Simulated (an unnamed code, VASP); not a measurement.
**RbV2 in VASP and in the unnamed code**

INCAR

```
SYSTEM = RbV2
PREC = Accurate
ENCUT = 600
EDIFF = 1E-7
ISMEAR = 0
SIGMA = 0.1
LREAL = .FALSE.
LASPH = .TRUE.
NELM = 150
ALGO = Normal
ISIF = 3
LWAVE = .FALSE.
LCHARG = .FALSE.
ISPIN = 2
MAGMOM = 0.18 0.18 2.41 2.41 2.41 2.41
LORBIT = 11
LMAXMIX = 4
GGA = PE
IBRION = 2
NSW = 90
EDIFFG = -0.04
```

Contents of KPOINTS:

```
Automatic mesh
0
G
  4 4 4
  0 0 0
```

Contents of POSCAR:

```
RbV2
1.0
    0.0000000000      4.0700963441      4.0700963441
    4.0700963441      0.0000000000      4.0700963441
    4.0700963441      4.0700963441      0.0000000000
Rb V
2 4
Direct
    0.0000000000      0.0000000000      0.0000000000
    0.2500000000      0.2500000000      0.2500000000
    0.6250000000      0.6250000000      0.6250000000
    0.1250000000      0.6250000000      0.6250000000
    0.6250000000      0.6250000000      0.1250000000
    0.6250000000      0.1250000000      0.6250000000
```

Input for the unnamed code:

```yaml
crystal:
  lattice:
    - [0.0, 4.0700963441, 4.0700963441]
    - [4.0700963441, 0.0, 4.0700963441]
    - [4.0700963441, 4.0700963441, 0.0]
  atoms:
    - { symbol: Rb, position: [0.0, 0.0, 0.0], spin: 0.18 }
    - { symbol: Rb, position: [0.25, 0.25, 0.25], spin: 0.18 }
    - { symbol: V, position: [0.625, 0.625, 0.625], spin: 2.41 }
    - { symbol: V, position: [0.125, 0.625, 0.625], spin: 2.41 }
    - { symbol: V, position: [0.625, 0.625, 0.125], spin: 2.41 }
    - { symbol: V, position: [0.625, 0.125, 0.625], spin: 2.41 }
basis:
  ecutwfc: 420
kpoints:
  mp_grid: { grid: [4, 4, 4] }
hamiltonian:
  xc: pbe
scf:
  occupations: { method: gaussian, width: 0.1 }
  lower_state_search: "off"
output:
  forces: true
  stress: true
  eigenvalues: true
  populations: true
magnetization:
  spin_polarized: true
relax:
  adjacent_minimum: "off"
  f_tol: 0.04
  max_steps: 70
  cell: { stress_tol: 0.4 }
```

Alike in both runs: task relaxation of cell and atoms; functional PBE; k mesh 4 × 4 × 4; occupations gaussian, width 0.1 eV; collinear spin.

```csv
,VASP,unnamed code
version,VASP 6.6.1,unnamed code
potentials or method,"VASP PAW PBE potentials, release 64 (Rb_sv, V_sv)","scalar-relativistic, plane waves, PAW"
plane-wave cutoff (eV),600,420
valence electrons in the cell,70,70
```

VASP gave:

```
gap on the k mesh at the Fermi level, each at its own relaxed structure (eV)  : none
net moment per atom (μB)                                                      : 2.37
size of the moment on the site where the two differ most (μB)                 : 2.67
relaxed volume (Å³/atom)                                                      : 27.47
relaxed length of the cell vector where the two differ most in proportion (Å) : 6.154
```

Which values does the unnamed code return?

gap on the k mesh at the Fermi level, each at its own relaxed structure (eV): none; net moment per atom (μB): 2.32; size of the moment on the site where the two differ most (μB): 2.78; relaxed volume (Å³/atom): 26.95; relaxed length of the cell vector where the two differ most in proportion (Å): 6.115.

Site moments also hang on the region over which each program counts them. A gap of «none» marks a metal or a gap that the smearing closes.

Noted on VASP's run: the volume moved by over 15 %.

Run times:

- unnamed code: 27 s of wall time on 1 thread of an Intel Xeon 6975P-C (Granite Rapids), started by `dft run input.yaml --threads 1 --pin off --max-ram 2560MiB --backend cpu --events-out ev --progress --plain --runs-dir out`.

Each run was timed once on a host shared with other jobs, which can slow it. The unnamed code's time covers its whole relaxation, of 6 steps. The unnamed code was a development build. These times show the scale of the cost.
